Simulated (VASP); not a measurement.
A run of VASP 6.6.1 is set up as follows.

The input INCAR:

```
PREC = Accurate
ENCUT = 500
EDIFF = 1E-6
ISMEAR = -1
SIGMA = 0.05
LREAL = False
LASPH = True
NELM = 120
ALGO = Normal
ISIF = 2
LWAVE = False
LCHARG = True
GGA = PE
LELF = True
LVHAR = True
NBANDS = 18
GGA_COMPAT = False
```

Contents of KPOINTS:

```
regular mesh
0
Gamma
  15 15 15
```

Contents of POSCAR:

```
Si2Mo
1.0
   -1.5528199840      1.5528199840      3.8005442416
    1.5528199840     -1.5528199840      3.8005442416
    1.5528199840      1.5528199840     -3.8005442416
Mo Si
1 2
Direct
    0.0000000000      0.0000000000      0.0000000000
    0.3351010900      0.3351010900      0.0000000000
   -0.3351010900     -0.3351010900      0.0000000000
```

Potentials or basis: VASP PAW PBE potentials, release 64 (Mo_sv, Si).

Launch:

```bash
$ cat potpaw_PBE.64/Mo_sv/POTCAR potpaw_PBE.64/Si/POTCAR > POTCAR
$ mpirun -np 1 vasp_std > vasp.out
```

(1) Estimate the largest force.

(2) Estimate the band gap on the k mesh.

## Answers

(1) 0.280 eV/Å.

(2) zero (bands 11 and 12 overlap by 0.95 eV).

Cost: the PBE single point behind this (3 atoms in its input) took 1.9 min of wall time on one MPI rank of Intel Xeon (Emerald Rapids). The host was shared with other jobs.
